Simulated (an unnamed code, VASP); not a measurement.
Ta2N: VASP beside the unnamed code

```
CELL_PARAMETERS angstrom
2.95152 0.00000 0.00000
-1.47576 2.55609 0.00000
0.00000 0.00000 4.73956
ATOMIC_POSITIONS crystal
Ta 0.66667 0.33333 0.74669
Ta 0.33333 0.66667 0.25331
N 0.00000 0.00000 0.00000
```

Alike in both runs: task single point; functional LDA; k mesh 18 × 18 × 10; occupations gaussian, width 0.15 eV; no spin polarisation.

|  | VASP | unnamed code |
| --- | --- | --- |
| version | VASP 6.6.1 | unnamed code |
| potentials or method | VASP PAW LDA potentials, release 64 (Ta_pv, N) | scalar-relativistic, plane waves, PAW |
| plane-wave cutoff (eV) | 520 | 520 |
| valence electrons in the cell | 27 | 31 |

VASP gave:

| Quantity | Value |
| --- | --- |
| gap on the k mesh at the Fermi level (eV) | none |
| rms of the force components (eV/Å) | 0.487 |

Estimate the unnamed code's values.

gap on the k mesh at the Fermi level (eV): none; rms of the force components (eV/Å): 0.455.

The unnamed code warns that its potentials were made for another functional, while VASP's fit it. LDA's correlation is that of Perdew and Zunger in VASP and of Perdew and Wang (1992) in the unnamed code. Atom by atom the forces differ by 0.032 eV/Å (rms over components). A gap of «none» marks a metal or a gap that the smearing closes. VASP's potentials hold 27 valence electrons a cell and the unnamed code's 31, so a difference there can come from the potentials and not from the codes.

Spin-orbit coupling is off throughout.

Time and hardware:

|  | VASP | unnamed code |
| --- | --- | --- |
| wall time | not given | 13 s |
| run on | 1 core | 2 threads |
| processor | Intel Xeon Platinum 8259CL (Skylake/Cascade Lake) | Arm Neoverse N1 |
| launch command | `mpirun -np 1 vasp_std > vasp.out` | `dft run input.yaml --threads 2 --pin off --max-ram 4096MiB --backend cpu --events-out ev --progress --plain --runs-dir out` |

Each run was timed once on a host shared with other jobs, which can slow it. A time includes anything else that the run computed. The unnamed code was a development build. These times show the scale of the cost.
